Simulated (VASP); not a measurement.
# Os (Im-3m) in VASP: a series of runs

The runs below take Os through relaxation of cell and atoms, with LDA.

All numbers are computed with VASP 6.6.1; they aren't measurements. Logs are shortened: lines on timing, memory, paths and dates and some standing lists are left out, and cuts for length are marked.

## Step 1: The cell of the first run

The structure is cubic, space group Im-3m (No. 229). Conventional cell: a = 2.667 Å, b = 2.667 Å, c = 2.667 Å, α = 90.00°, β = 90.00°, γ = 90.00°. Within 3.1 Å of Os (site symmetry m-3m) lie 14 Os at 2.31 to 2.67 Å.

This isn't the form of Os at room conditions, which is hcp.

## Step 2: Relaxation of cell and atoms, LDA, target pressure 380 GPa, at which the enthalpy is minimised

Input file INCAR:

```
PREC = Accurate
ENCUT = 600
EDIFF = 1E-7
ISMEAR = -1
SIGMA = 0.05
LREAL = F
LASPH = T
NELM = 120
ALGO = Normal
ISIF = 3
LWAVE = F
LCHARG = F
IBRION = 2
NSW = 60
EDIFFG = -0.005
PSTRESS = 3800.0
GGA_COMPAT = F
NELMIN = 4
```

Input file KPOINTS:

```
regular mesh
0
Gamma
  20 20 20
```

Input file POSCAR:

```
Os
1.0
   -1.3334078830      1.3334078830      1.3334078830
    1.3334078830     -1.3334078830      1.3334078830
    1.3334078830      1.3334078830     -1.3334078830
Os
1
Direct
    0.0000000000      0.0000000000      0.0000000000
```

Potentials or basis: VASP PAW LDA potentials, release 64 (Os).

On the command line:

```sh
$ cat potpaw_LDA.64/Os/POTCAR > POTCAR
$ mpirun -np 1 vasp_std > vasp.out
```

OUTCAR:

```text
PREC = Accurate
   ENCUT = 600
   EDIFF = 1E-7
   ISMEAR = -1
   LREAL = F
   LASPH = T
   NELM = 120
   ISIF = 3
   IBRION = 2
   NSW = 60
   EDIFFG = -0.005
   PSTRESS = 3800.0
   NELMIN = 4

 ion  position               nearest neighbor table
   1  0.000  0.000  0.000-

  LATTYP: Found a body centered cubic cell.
 ALAT       =     2.6668157660

  Lattice vectors:

 A1 = (  -1.3334078830,   1.3334078830,   1.3334078830)
 A2 = (   1.3334078830,  -1.3334078830,   1.3334078830)
 A3 = (   1.3334078830,   1.3334078830,  -1.3334078830)

Analysis of symmetry for initial positions (statically):
=====================================================================
 Subroutine PRICEL returns:
 Original cell was already a primitive cell.

 Routine SETGRP: Setting up the symmetry group for a
 body centered cubic supercell.

 Subroutine GETGRP returns: Found 48 space group operations
 (whereof 48 operations were pure point group operations)
 out of a pool of 48 trial point group operations.

The static configuration has the point symmetry O_h .

Analysis of symmetry for dynamics (positions and initial velocities):
=====================================================================
 Subroutine PRICEL returns:
 Original cell was already a primitive cell.

 Routine SETGRP: Setting up the symmetry group for a
 body centered cubic supercell.

 Subroutine GETGRP returns: Found 48 space group operations
 (whereof 48 operations were pure point group operations)
 out of a pool of 48 trial point group operations.

The dynamic configuration has the point symmetry O_h .

 Subroutine INISYM returns: Found 48 space group operations
 (whereof 48 operations are pure point group operations),
 and found     1 'primitive' translations

----------------------------------------------------------------------------------------

                                     Primitive cell

  volume of cell :       9.4831

  direct lattice vectors                    reciprocal lattice vectors
    -1.333407883  1.333407883  1.333407883     0.000000000  0.374979034  0.374979034
     1.333407883 -1.333407883  1.333407883     0.374979034  0.000000000  0.374979034
     1.333407883  1.333407883 -1.333407883     0.374979034  0.374979034  0.000000000

  length of vectors
     2.309530201  2.309530201  2.309530201     0.530300436  0.530300436  0.530300436

  position of ions in fractional coordinates (direct lattice)
     0.000000000  0.000000000  0.000000000

  ion indices of the primitive-cell ions
   primitive index   ion index
                 1           1

----------------------------------------------------------------------------------------

 KPOINTS: regular mesh

Automatic generation of k-mesh.
 Grid dimensions read from file:
 generate k-points for:   20   20   20

 Generating k-lattice:

  Cartesian coordinates                     Fractional coordinates (reciprocal lattice)
     0.000000000  0.018748952  0.018748952     0.050000000  0.000000000  0.000000000
     0.018748952  0.000000000  0.018748952     0.000000000  0.050000000  0.000000000
     0.018748952  0.018748952  0.000000000     0.000000000  0.000000000  0.050000000

  Length of vectors
     0.026515022  0.026515022  0.026515022

  Shift w.r.t. Gamma in fractional coordinates (k-lattice)
     0.000000000  0.000000000  0.000000000

 Subroutine IBZKPT returns following result:
 ===========================================

 Found    256 irreducible k-points:

 Following reciprocal coordinates:
            Coordinates               Weight
  0.000000  0.000000  0.000000      1.000000
  0.050000  0.000000  0.000000     12.000000
  0.100000  0.000000  0.000000     12.000000
  0.150000  0.000000  0.000000     12.000000
  0.200000  0.000000  0.000000     12.000000
  0.250000  0.000000  0.000000     12.000000
[... 16 lines left out ...]
  0.200000  0.100000  0.000000     48.000000
  0.250000  0.100000 -0.000000     48.000000
 [... further k-points ...]
   k-points           NKPTS =    256   k-points in BZ     NKDIM =    256   number of bands    NBANDS=      8
   number of dos      NEDOS =    301   number of ions     NIONS =      1
   total plane-waves  NPLWV =   5832
   dimension x,y,z NGX =    18 NGY =   18 NGZ =   18
   dimension x,y,z NGXF=    36 NGYF=   36 NGZF=   36
   ions per type =               1
   NGX,Y,Z   is equivalent  to a cutoff of  12.96, 12.96, 12.96 a.u.
   NGXF,Y,Z  is equivalent  to a cutoff of  25.91, 25.91, 25.91 a.u.
 SYSTEM =  unknown system
   PREC   = accura    normal or accurate (medium, high low for compatibility)
   ISTART =      0    job   : 0-new  1-cont  2-samecut
   ICHARG =      2    charge: 1-file 2-atom 10-const
   ISPIN  =      1    spin polarized calculation?
   LNONCOLLINEAR =      F non collinear calculations
   LSORBIT =      F    spin-orbit coupling
   LASPH  =      T    aspherical Exc in radial PAW
   ENCUT  =  600.0 eV  44.10 Ry    6.64 a.u.   4.61  4.61  4.61*2*pi/ulx,y,z
   NELM   =    120;   NELMIN=  4; NELMDL= -5     # of ELM steps
   EDIFF  = 0.1E-06   stopping-criterion for ELM
   LREAL  =      F    real-space projection
   EDIFFG = -.5E-02   stopping-criterion for IOM
   NSW    =     60    number of steps for IOM
   IBRION =      2    ionic relax: 0-MD 1-quasi-New 2-CG
   NFREE  =      1    steps in history (QN), initial steepest desc. (CG)
   ISIF   =      3    stress and relaxation
   ISYM   =      2    0-nonsym 1-usesym 2-fastsym
   POTIM  = 0.5000    time-step for ionic-motion
   TEBEG  =    0.0;   TEEND  =   0.0 temperature during run
   PSTRESS= 3800.0 pullay stress
   NELECT =       8.0000    total number of electrons
   NUPDOWN=      -1.0000    fix difference up-down
   EMIN   =  10.00;   EMAX   =-10.00  energy-range for DOS
   EFERMI =   0.00;   METHOD = LEGACY
   ISMEAR =    -1;   SIGMA  =   0.05  broadening in eV -4-tet -1-fermi 0-gaus
   EFERMI_NEDOS =   21; number of points for ismear=-14 and -15
   IALGO  =     38    algorithm
   IMIX   =      4    mixing-type and parameters
     AMIX     =   0.40;   BMIX     =  1.00
     AMIX_MAG =   1.60;   BMIX_MAG =  1.00
  volume/ion in A,a.u.               =       9.48        63.99
  Fermi-wavevector in a.u.,A,eV,Ry     =   1.546875  2.923169 32.556312  2.392821
  Thomas-Fermi vector in A             =   2.652049
   LORBIT       =      0    0 simple, 1 ext, 2 COOP (PROOUT), +10 PAW based schemes
   GGA     = CA    functional components
   LHFCALC =     F    Hartree Fock is set to
   AEXX    =    0.0000 exact exchange contribution
   IVDW    =     0    specifies the selected vdW correction
   LEPSILON=     F    determine dielectric tensor
   LRPA    =     F    only Hartree local field effects (RPA)
 conjugate gradient relaxation of ions
 non-spin polarized calculation
  energy-cutoff  :      600.00
  volume of cell :        9.48
 maximum number of plane-waves:       329
   NGX =  9   NGY =  9   NGZ =  9

--------------------------------------- Ionic step        1  -------------------------------------------

 number of electron       7.9999999 magnetization

 Free energy of the ion-electron system (eV)
  ---------------------------------------------------
  ext. energy  EPLUGINS =         0.00000000
  ---------------------------------------------------
  free energy    TOTEN  =        -7.51190047 eV

  energy without entropy =       -7.50342189  energy(sigma->0) =       -7.50766118

------------------------ aborting loop because EDIFF is reached ----------------------------------------

  FORCE on cell =-STRESS in cart. coord.  units (eV):
  Direction    XX          YY          ZZ          XY          YZ          ZX
  --------------------------------------------------------------------------------------
  -------------------------------------------------------------------------------------
  Total       24.5867305     24.5867305     24.5867305     -0.0000000     -0.0000000      0.0000000
  in kB     4153.9600612   4153.9600612   4153.9600612     -0.0000000     -0.0000000      0.0000000
  external PRESSURE =     353.9600612 kB  Pullay stress =    3800.0000000 kB
[... 207 lines left out ...]
  enthalpy is  TOTEN    =        14.9601709711 eV   P V=       22.9127826239

--------------------------------------- Ionic step        7  -------------------------------------------

 number of electron       7.9999999 magnetization

 Free energy of the ion-electron system (eV)
  ---------------------------------------------------
  ext. energy  EPLUGINS =         0.00000000
  ---------------------------------------------------
  free energy    TOTEN  =        -7.95769052 eV

  energy without entropy =       -7.94905945  energy(sigma->0) =       -7.95337498

 E-fermi :  16.5042     XC(G=0): -16.3327

 val. band max:       16.4980466301   @ k =   0.3500   0.1000   0.0500
 cond. band min:      16.5077871248   @ k =  -0.1000   0.1000   0.0500
 fundamental gap:      0.0097404947
 Fermi energy:        16.5041710349

 k-point     1 :       0.0000    0.0000    0.0000
  band No.  band energies     occupation
      1       1.8833      2.00000
      2      10.6831      2.00000
      3      10.6831      2.00000
      4      10.6831      2.00000
      5      16.1014      1.99937
      6      16.1014      1.99937
      7      32.6112      0.00000
      8      32.6112      0.00000
[... 243 lines left out ...]
 k-point    24 :       0.2500    0.1000   -0.0000
  band No.  band energies     occupation
      1       5.4610      2.00000
      2       8.2030      2.00000
      3      10.8625      2.00000
      4      15.0433      2.00000
      5      17.2711      0.00000
      6      18.3045      0.00000
      7      33.1951      0.00000
      8      36.9891      0.00000

 [... further k-points ...]
[... 5 lines left out ...]
  --------------------------------------------------------------------------------------
  -------------------------------------------------------------------------------------
  Total       22.9215801     22.9215801     22.9215801      0.0000000      0.0000000     -0.0000000
  in kB     3800.6171602   3800.6171602   3800.6171602      0.0000000      0.0000000     -0.0000000
  external PRESSURE =       0.6171602 kB  Pullay stress =    3800.0000000 kB
[... 16 lines left out ...]
  FREE ENERGIE OF THE ION-ELECTRON SYSTEM (eV)
  ---------------------------------------------------
  free  energy   TOTEN  =        -7.9576905200 eV

  energy  without entropy=       -7.9490594477  energy(sigma->0) =       -7.95337498

  enthalpy is  TOTEN    =        14.9601674522 eV   P V=       22.9178579722

 reached required accuracy - stopping structural energy minimisation
```

Run time: 68 s. Hardware: 1 thread of Intel Xeon (Emerald Rapids), shared host; peak memory 0.15 GiB.

Results:

| Item | Value |
| --- | --- |
| Free energy | -7.9577 eV |
| Relaxed volume | 9.66 Å³/atom |
| Relaxed cell | a = 2.324 Å, b = 2.324 Å, c = 2.324 Å, α = 109.47°, β = 109.47°, γ = 109.47° |
| Space group after relaxing (to 0.1 Å) | Im-3m (No. 229) |
| Energy change on relaxing (the run minimises the enthalpy) | -445.8 meV/atom |
| Ionic steps | 7 |
| Pressure after relaxing | 380.1 GPa |
| Band gap on the k mesh | zero (bands 4 and 5 overlap by 8.90 eV) |

Step by step:
```tsv
step	energy change (eV)	largest force (eV/Å)	pressure (GPa)	volume (Å³)
1	0.0000	0.0000	415.40	9.48
2	-3.9520	0.0000	60.58	12.66
3	-0.5215	0.0000	374.03	9.69
4	-0.4476	0.0000	379.91	9.66
5	-0.4390	0.0000	380.60	9.66
6	-0.4407	0.0000	380.47	9.66
7	-0.4458	0.0000	380.06	9.66
```

Final structure:
```
Os
1.0
    -1.34178    1.34178    1.34178
     1.34178   -1.34178    1.34178
     1.34178    1.34178   -1.34178
Os
1
Direct
  0.00000 0.00000 0.00000
```

Caveat: the cell is relaxed towards a set pressure, so the run minimises the enthalpy, not the energy; spin-orbit coupling is left out, which moves the levels of the heavy elements.

[end of part 1 of 2]
